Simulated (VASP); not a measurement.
# SiO2 (P1) in VASP: further runs

Runs on SiO2. Level: PBE. Tasks: single point.

Program: VASP 6.6.1. These are calculated values, not measurements. Logs are shortened: lines on timing, memory, paths and dates and some standing lists are left out, and cuts for length are marked.

### Step 1. The cell of the first run

The typed cell holds 72 atoms: a = 10.127 Å, b = 10.127 Å, c = 15.190 Å, α = 121.42°, β = 121.42°, γ = 87.56°.

### Step 2. Single point, PBE

Contents of INCAR:

```
ALGO = Normal
EDIFF = 1E-6
ENCUT = 600
GGA = PE
GGA_COMPAT = F
ISIF = 2
ISMEAR = 0
LASPH = T
LCHARG = F
LREAL = Auto
LWAVE = F
NBANDS = 234
NELM = 120
PREC = Accurate
SIGMA = 0.01
```

Contents of KPOINTS:

```
k-points
0
Gamma
  1 1 1
```

Contents of POSCAR:

```
SiO2
1.0
   -4.9545800000      4.9545800000      7.3113420000
    4.9545800000     -4.9545800000      7.3113420000
    7.4318700000      7.4318700000    -10.9670130000
Si O
24 48
Direct
    0.0092360000     -0.0026180000      0.0010400000
    0.3755790000      0.1282990000      0.1629750000
   -0.0029360000      0.0010600000      0.3339390000
    0.3752090000      0.1216250000      0.5005050000
    0.0055330000     -0.0043720000      0.6661060000
    0.3664400000      0.1255640000      0.8286980000
   -0.0049700000      0.5064970000      0.0023650000
    0.3724120000      0.6169070000      0.1642220000
   -0.0047690000      0.4998730000      0.3312980000
    0.3707170000      0.6239780000      0.5016630000
    0.0011800000      0.5079760000      0.6691800000
    0.3779730000      0.6267990000      0.8317660000
    0.5030090000      0.0004020000      0.0005970000
    0.8728710000      0.1274500000      0.1703600000
    0.5006490000     -0.0064500000      0.3369430000
    0.8711710000      0.1290090000      0.4968690000
    0.5029620000     -0.0007660000      0.6645070000
    0.8724520000      0.1300150000      0.8337140000
    0.4999740000      0.5052830000     -0.0033590000
    0.8700140000      0.6242340000      0.1647040000
    0.4956230000      0.4994270000      0.3319500000
    0.8802660000      0.6270100000      0.5055750000
    0.4911550000      0.4989270000      0.6649930000
    0.8729100000      0.6287910000      0.8330710000
    0.1858620000      0.1079250000      0.1127660000
    0.4825600000      0.3104760000      0.2815070000
    0.3855260000      0.0641670000      0.0496300000
    0.4248690000      0.0188100000      0.2167060000
    0.1814270000      0.1165950000      0.4455960000
    0.4850770000      0.3125760000      0.6161720000
    0.3881330000      0.0644070000      0.3748330000
    0.4365760000      0.0129640000      0.5495870000
    0.1807520000      0.1197300000      0.7837790000
    0.4853380000      0.3126570000      0.9447570000
    0.3843930000      0.0636660000      0.7117590000
    0.4380630000      0.0066520000      0.8843780000
    0.1867520000      0.6063940000      0.1160060000
    0.4893380000      0.8117580000      0.2807540000
    0.3917200000      0.5607940000      0.0529950000
    0.4357030000      0.5200690000      0.2166470000
    0.1783120000      0.6102050000      0.4481840000
    0.4847990000      0.8152200000      0.6117660000
    0.3912600000      0.5610880000      0.3843750000
    0.4361260000      0.5123000000      0.5493470000
    0.1895010000      0.6187860000      0.7785590000
    0.4888150000      0.8161720000      0.9494260000
    0.3918900000      0.5677070000      0.7234170000
    0.4423880000      0.5204130000      0.8850800000
    0.6866170000      0.1116660000      0.1171010000
    0.9857510000      0.3160350000      0.2828080000
    0.8842330000      0.0581900000      0.0528810000
    0.9398370000      0.0183370000      0.2182910000
    0.6847170000      0.1113740000      0.4477080000
    0.9829750000      0.3159500000      0.6173120000
    0.8905640000      0.0610390000      0.3821400000
    0.9354920000      0.0119150000      0.5509350000
    0.6883570000      0.1119370000      0.7837890000
    0.9863830000      0.3171210000      0.9510470000
    0.8778080000      0.0619130000      0.7255190000
    0.9323740000      0.0145780000      0.8872440000
    0.6832260000      0.6131380000      0.1163030000
    0.9859250000      0.8108890000      0.2829560000
    0.8886260000      0.5596070000      0.0524220000
    0.9389680000      0.5144270000      0.2195690000
    0.6937120000      0.6094270000      0.4460460000
    0.9878050000      0.8113820000      0.6151790000
    0.8849120000      0.5648750000      0.3848940000
    0.9390920000      0.5153320000      0.5486930000
    0.6934630000      0.6116100000      0.7840730000
    0.9878970000      0.8156820000      0.9456140000
    0.8934140000      0.5629270000      0.7151670000
    0.9399250000      0.5154730000      0.8877950000
```

Potentials or basis: VASP PAW PBE potentials, release 64 (Si, O).

Command:

```
$ cat potpaw_PBE.64/Si/POTCAR potpaw_PBE.64/O/POTCAR > POTCAR
$ mpirun -np 1 vasp_gam > vasp.out
```

OUTCAR:

```text
EDIFF = 1E-6
   ENCUT = 600
   GGA = PE
   ISIF = 2
   ISMEAR = 0
   LASPH = T
   LREAL = Auto
   NELM = 120
   PREC = Accurate

 ion  position               nearest neighbor table
   1  0.009  0.997  0.001-  25 1.54  70 1.54  60 1.59  51 1.75   2 3.01  24 3.03  18 3.15
   2  0.376  0.128  0.163-  27 1.55  26 1.58  28 1.62  25 1.63   1 3.01  21 3.04  13 3.05
   3  0.997  0.001  0.334-  55 1.54  29 1.60  62 1.64  52 1.64  16 3.04  14 3.05  20 3.09   4 3.10

   4  0.375  0.122  0.501-  32 1.57  30 1.63  29 1.68  31 1.76  17 3.02  15 3.04  23 3.10   3 3.10

   5  0.006  0.996  0.666-  33 1.57  66 1.58  56 1.61  59 1.86   6 2.97  22 3.03
   6  0.366  0.126  0.829-  33 1.62  34 1.63  35 1.66  36 1.74   5 2.97  19 3.12  13 3.14  17 3.14

   7  0.995  0.506  0.002-  63 1.55  72 1.58  37 1.62  58 1.64  20 3.03  18 3.09  24 3.09   8 3.10

   8  0.372  0.617  0.164-  40 1.50  39 1.60  37 1.61  38 1.67  21 3.03  15 3.09   7 3.10  19 3.12
[... 73 lines left out ...]
  71  0.893  0.563  0.715-  11 1.53  24 1.68
  72  0.940  0.515  0.888-   7 1.58  24 1.68

  Warning from LATTYP: Got some problem with cell dimensions!
  Tried to take original basis but could not verify dimensions!
  LATTYP: Found a base centered monoclinic cell.
 ALAT       =    14.6226840000
 B/A-ratio  =     0.9583513166
 C/A-ratio  =     0.7609999677
 COS(beta)  =    -0.3285151256

  Lattice vectors:

 A1 = (   4.9545800000,  -4.9545800000,  -7.3113420000)
 A2 = (  -4.9545800000,   4.9545800000,  -7.3113420000)
 A3 = (   7.4318700000,   7.4318700000,   3.6556710000)

Analysis of symmetry for initial positions (statically):
=====================================================================
 Subroutine PRICEL returns:
 Original cell was already a primitive cell.

 Routine SETGRP: Setting up the symmetry group for a
 base centered monoclinic supercell.

 Subroutine GETGRP returns: Found  1 space group operations
 (whereof  1 operations were pure point group operations)
 out of a pool of  4 trial point group operations.

The static configuration has the point symmetry C_1 .

Analysis of symmetry for dynamics (positions and initial velocities):
=====================================================================
 Subroutine PRICEL returns:
 Original cell was already a primitive cell.

 Routine SETGRP: Setting up the symmetry group for a
 base centered monoclinic supercell.

 Subroutine GETGRP returns: Found  1 space group operations
 (whereof  1 operations were pure point group operations)
 out of a pool of  4 trial point group operations.

The dynamic configuration has the point symmetry C_1 .

 Subroutine INISYM returns: Found  1 space group operations
 (whereof  1 operations are pure point group operations),
 and found     1 'primitive' translations

----------------------------------------------------------------------------------------

                                     Primitive cell

  volume of cell :    1076.8669

  direct lattice vectors                    reciprocal lattice vectors
    -4.954580000  4.954580000  7.311342000     0.000000000  0.100916728  0.068386898
     4.954580000 -4.954580000  7.311342000     0.100916728  0.000000000  0.068386898
     7.431870000  7.431870000-10.967013000     0.067277818  0.067277818  0.000000000

  length of vectors
    10.126768872 10.126768872 15.190153309     0.121905511  0.121905511  0.095145203

  position of ions in fractional coordinates (direct lattice)
     0.009236000  0.997382000  0.001040000
     0.375579000  0.128299000  0.162975000
     0.997064000  0.001060000  0.333939000
     0.375209000  0.121625000  0.500505000
     0.005533000  0.995628000  0.666106000
     0.366440000  0.125564000  0.828698000
[... 64 lines left out ...]
     0.893414000  0.562927000  0.715167000
     0.939925000  0.515473000  0.887795000

  ion indices of the primitive-cell ions
   primitive index   ion index
                 1           1
                 2           2
                 3           3
                 4           4
                 5           5
                 6           6
[... 64 lines left out ...]
                71          71
                72          72

----------------------------------------------------------------------------------------

 KPOINTS: k-points

Automatic generation of k-mesh.
 Grid dimensions read from file:
 generate k-points for:    1    1    1

 Generating k-lattice:

  Cartesian coordinates                     Fractional coordinates (reciprocal lattice)
     0.000000000  0.100916728  0.068386898     1.000000000 -0.000000000  0.000000000
     0.100916728  0.000000000  0.068386898    -0.000000000  1.000000000  0.000000000
     0.067277818  0.067277818  0.000000000     0.000000000  0.000000000  1.000000000

  Length of vectors
     0.121905511  0.121905511  0.095145203

  Shift w.r.t. Gamma in fractional coordinates (k-lattice)
     0.000000000  0.000000000  0.000000000

 Subroutine IBZKPT returns following result:
 ===========================================

 Found      1 irreducible k-points:

 Following reciprocal coordinates:
            Coordinates               Weight
  0.000000  0.000000  0.000000      1.000000
   k-points           NKPTS =      1   k-points in BZ     NKDIM =      1   number of bands    NBANDS=    234
   number of dos      NEDOS =    301   number of ions     NIONS =     72
   total plane-waves  NPLWV = 889056
   dimension x,y,z NGX =    84 NGY =   84 NGZ =  126
   dimension x,y,z NGXF=   168 NGYF=  168 NGZF=  252
   ions per type =              24  48
   NGX,Y,Z   is equivalent  to a cutoff of  13.79, 13.79, 13.79 a.u.
   NGXF,Y,Z  is equivalent  to a cutoff of  27.58, 27.58, 27.58 a.u.
 SYSTEM =  unknown system
   PREC   = accura    normal or accurate (medium, high low for compatibility)
   ISTART =      0    job   : 0-new  1-cont  2-samecut
   ICHARG =      2    charge: 1-file 2-atom 10-const
   ISPIN  =      1    spin polarized calculation?
   LNONCOLLINEAR =      F non collinear calculations
   LSORBIT =      F    spin-orbit coupling
   LASPH  =      T    aspherical Exc in radial PAW
   ENCUT  =  600.0 eV  44.10 Ry    6.64 a.u.  20.23 20.23 30.34*2*pi/ulx,y,z
   NELM   =    120;   NELMIN=  2; NELMDL= -5     # of ELM steps
   EDIFF  = 0.1E-05   stopping-criterion for ELM
   LREAL  =      T    real-space projection
   EDIFFG = 0.1E-04   stopping-criterion for IOM
   NSW    =      0    number of steps for IOM
   IBRION =     -1    ionic relax: 0-MD 1-quasi-New 2-CG
   NFREE  =      0    steps in history (QN), initial steepest desc. (CG)
   ISIF   =      2    stress and relaxation
   ISYM   =      2    0-nonsym 1-usesym 2-fastsym
   POTIM  = 0.5000    time-step for ionic-motion
   TEBEG  =    0.0;   TEEND  =   0.0 temperature during run
   PSTRESS=    0.0 pullay stress
   NELECT =     384.0000    total number of electrons
   NUPDOWN=      -1.0000    fix difference up-down
   EMIN   =  10.00;   EMAX   =-10.00  energy-range for DOS
   EFERMI =   0.00;   METHOD = LEGACY
   ISMEAR =     0;   SIGMA  =   0.01  broadening in eV -4-tet -1-fermi 0-gaus
   EFERMI_NEDOS =   21; number of points for ismear=-14 and -15
   IALGO  =     38    algorithm
   IMIX   =      4    mixing-type and parameters
     AMIX     =   0.40;   BMIX     =  1.00
     AMIX_MAG =   1.60;   BMIX_MAG =  1.00
  volume/ion in A,a.u.               =      14.96       100.93
  Fermi-wavevector in a.u.,A,eV,Ry     =   1.160908  2.193798 18.336680  1.347708
  Thomas-Fermi vector in A             =   2.297486
   LORBIT       =      0    0 simple, 1 ext, 2 COOP (PROOUT), +10 PAW based schemes
   GGA     = PE    functional components
   LHFCALC =     F    Hartree Fock is set to
   AEXX    =    0.0000 exact exchange contribution
   IVDW    =     0    specifies the selected vdW correction
   LEPSILON=     F    determine dielectric tensor
   LRPA    =     F    only Hartree local field effects (RPA)
 non-spin polarized calculation
 Gauss-broadening in eV      SIGMA  =   0.01
  energy-cutoff  :      600.00
  volume of cell :     1076.87
 maximum number of plane-waves:     17959
 NGX is ok and might be reduce to    84
   NGX = 41   NGY = 41   NGZ = 61

 number of electron     384.0000001 magnetization

 Free energy of the ion-electron system (eV)
  ---------------------------------------------------
  ext. energy  EPLUGINS =         0.00000000
  ---------------------------------------------------
  free energy    TOTEN  =      -563.53699962 eV

  energy without entropy =     -563.53699962  energy(sigma->0) =     -563.53699962

 E-fermi :   0.4287     XC(G=0):  -8.1700

 val. band max:        0.3399620143   @ k =   0.0000   0.0000   0.0000
 cond. band min:       5.3620859608   @ k =   0.0000   0.0000   0.0000
 fundamental gap:      5.0221239465
 Fermi energy:         0.4286707996

 k-point     1 :       0.0000    0.0000    0.0000
  band No.  band energies     occupation
      1     -20.1003      2.00000
      2     -19.6902      2.00000
      3     -19.6005      2.00000
      4     -19.4792      2.00000
      5     -19.4017      2.00000
      6     -19.3673      2.00000
[... 196 lines left out ...]
    203       8.2966      0.00000
    204       8.3619      0.00000
 [bands above 204 left out]

------------------------ aborting loop because EDIFF is reached ----------------------------------------

  FORCE on cell =-STRESS in cart. coord.  units (eV):
  Direction    XX          YY          ZZ          XY          YZ          ZX
  --------------------------------------------------------------------------------------
  -------------------------------------------------------------------------------------
  Total       44.8082129     39.5803407     37.7429637      0.8071148     -1.1497131     -4.1023710
  in kB       66.6662713     58.8881717     56.1544971      1.2008364     -1.7105589     -6.1035636
  external PRESSURE =      60.5696467 kB  Pullay stress =       0.0000000 kB

 VOLUME and BASIS-vectors are now :
 -----------------------------------------------------------------------------
  energy-cutoff  :      600.00
  volume of cell :     1076.87
      direct lattice vectors                 reciprocal lattice vectors
    -4.954580000  4.954580000  7.311342000     0.000000000  0.100916728  0.068386898
     4.954580000 -4.954580000  7.311342000     0.100916728  0.000000000  0.068386898
     7.431870000  7.431870000-10.967013000     0.067277818  0.067277818  0.000000000

 POSITION                                       TOTAL-FORCE (eV/Angst)
 -----------------------------------------------------------------------------------
      4.90358     -4.88812      7.34832         4.090631     -3.796510     -1.664974
     -0.01396      2.43638      1.89668         0.689285      1.309726     -3.584373
     -2.45299      7.41657      3.63531        -3.224247     -0.196399      1.682983
      2.46329      4.97609     -1.85652        -0.590235     -3.508232      2.029540
      9.85592      0.04491      0.01464         2.889126     -3.343665     -2.341085
      4.96534      7.35222     -5.49113        -1.125971      2.551192      0.380777
[... 64 lines left out ...]
      3.67760      6.95245      2.80456         3.841864     -0.783785     -2.787009
      4.49500      8.70096      0.90445         0.063405     -2.390138      1.777626
 -----------------------------------------------------------------------------------
    total drift:                                0.005584      0.004298     -0.001093

  FREE ENERGIE OF THE ION-ELECTRON SYSTEM (eV)
  ---------------------------------------------------
  free  energy   TOTEN  =      -563.5369996179 eV

  energy  without entropy=     -563.5369996179  energy(sigma->0) =     -563.53699962
```

Run time: 15 min. Hardware: 1 thread of Intel Xeon Platinum 8488C (Sapphire Rapids), shared host; peak memory 1.5 GiB.

What came out:

```
Free energy            : -563.5370 eV
Pressure               : 6.1 GPa
Largest force          : 12.458 eV/Å
Band gap on the k mesh : 5.02 eV
```

Forces on the atoms (eV/Å):
```
Si    4.091  -3.797  -1.665
Si    0.689   1.310  -3.584
Si   -3.224  -0.196   1.683
Si   -0.590  -3.508   2.030
Si    2.889  -3.344  -2.341
Si   -1.126   2.551   0.381
Si   -2.698   2.294   0.477
Si    2.443  -3.448   3.374
Si    1.124  -0.273  -1.648
Si   -0.311  -2.084   1.521
Si   -3.343   0.713   1.383
Si    4.534   0.282  -1.722
Si    1.717  -0.116  -1.015
Si   -0.971  -0.599   2.050
Si   -2.050  -2.964   4.358
Si   -0.168   1.792  -1.069
Si    2.336   0.557  -0.447
Si    5.433   4.914  -4.144
Si    0.212   1.009  -3.081
Si    0.635   1.451  -0.767
Si   -1.468   1.656   2.205
Si   -1.563  -2.889   1.317
Si   -0.994   2.253   2.103
Si   -1.948   2.768   1.429
O     1.167   1.788   1.872
O     1.646   0.080   1.655
O    -2.402  -0.548   1.922
O    -0.715   1.894  -0.414
O    -0.215   2.519   1.171
O    -0.009  -0.032  -0.255
O     5.593   0.141  -4.701
O    -0.924  -0.180   0.270
O     0.253   1.635   0.862
O     0.255  -0.334   0.162
O     0.464   0.199  -0.836
O     0.122  -4.117   2.741
O     0.708  -0.229   0.119
O    -2.005   0.554  -1.751
O    -1.154  -0.800   0.915
O    -1.311   5.040  -3.787
O     0.267   2.660   1.905
O    -1.700   0.529  -1.695
O     2.394  -0.411  -1.746
O     0.204   0.714  -0.801
O     0.097   0.554  -0.124
O    -1.290   0.699  -1.190
O    -3.203  -1.588   2.344
O    -0.739  -0.574   0.145
O     1.076  -0.035  -0.274
O    -0.371   0.462  -0.710
O    -1.834   0.441   1.562
O    -0.228   1.950  -1.991
O     0.257   0.845   0.570
O    -0.152  -0.003   0.480
O     2.771  -0.977  -2.067
O     0.320  -1.251   0.938
O     1.045  -1.815  -1.338
O     0.404  -0.032  -0.054
O   -10.110  -1.789   7.057
O    -0.012  -1.395   1.244
O     0.137   0.838   0.892
O     0.491  -0.196   0.406
O     1.426  -1.335  -0.869
O    -0.344  -2.165   1.294
O     0.748  -2.307  -2.109
O     1.027   1.259   0.536
O    -0.692   0.106   0.678
O    -0.727   2.766  -1.958
O     0.424  -3.904  -2.818
O    -2.713   1.184  -2.072
O     3.842  -0.784  -2.787
O     0.063  -2.390   1.778
```

Stress tensor (GPa, compression positive):
```
 6.67  0.12 -0.61
 0.12  5.89 -0.17
-0.61 -0.17  5.62
```

Levels at points of the mesh, in eV from the valence-band top:
| k point | band 189 | band 190 | band 191 | band 192 | band 193 | band 194 | band 195 | band 196 |
| --- | --- | --- | --- | --- | --- | --- | --- | --- |
| (0.00, 0.00, 0.00) | -0.26 | -0.23 | -0.12 | 0.00 | 5.02 | 6.65 | 6.85 | 6.88 |

Caveat: the k points lie up to 0.64 Å⁻¹ apart; forces of over 1 eV/Å act on the atoms, so gaps and moduli don't describe the material at rest.

(Part 1 of 2 ends here.)
